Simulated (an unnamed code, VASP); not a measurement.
# ZnO in VASP and in the unnamed code

```
CELL_PARAMETERS angstrom
3.18737 0.00000 0.00000
-1.59369 2.76034 0.00000
0.00000 0.00000 5.15279
ATOMIC_POSITIONS crystal
Zn 0.33333 0.66667 0.00228
Zn 0.66667 0.33333 0.50228
O 0.33333 0.66667 0.38072
O 0.66667 0.33333 0.88072
```

Alike in both runs: functional LDA; k mesh 9 × 9 × 6; occupations gaussian, width 0.02 eV; no spin polarisation.

The unnamed code relaxed the structure, and its values are those at the end. VASP's run is a single point on that final structure, the one shown.

|  | VASP | unnamed code |
| --- | --- | --- |
| version | VASP 6.6.1 | unnamed code |
| potentials or method | VASP PAW LDA potentials, release 64 (Zn, O_h) | scalar-relativistic, plane waves, PAW |
| plane-wave cutoff (eV) | 1340 | 420 |
| valence electrons in the cell | 36 | 36 |

|  | VASP | unnamed code | unnamed code less VASP |
| --- | --- | --- | --- |
| gap on the k mesh at the Fermi level (eV) | 0.81 | 0.79 | -0.018 |
| least direct gap on the mesh (eV) | 0.81 | 0.79 | -0.018 |
| pressure (GPa) | 1.1 | 0.0 | -1.08 |

The unnamed code warns that its potentials were made for another functional, while VASP's fit it. LDA's correlation is that of Perdew and Zunger in VASP and of Perdew and Wang (1992) in the unnamed code.

How long it took:

|  | VASP | unnamed code |
| --- | --- | --- |
| wall time | not given | 16 s |
| run on | 1 core | 4 threads |
| processor | Intel Xeon Platinum 8259CL (Skylake/Cascade Lake) | Arm Neoverse V1 |
| launch command | `mpirun -np 1 vasp_std > vasp.out` | `dft run input.yaml --threads 4 --pin off --max-ram 10240MiB --backend cpu --events-out ev --progress --plain --runs-dir out` |

Each time is that of a single run on a host shared with other jobs, which can slow it. The unnamed code's time covers its whole relaxation, of 9 steps. The unnamed code was a development build.
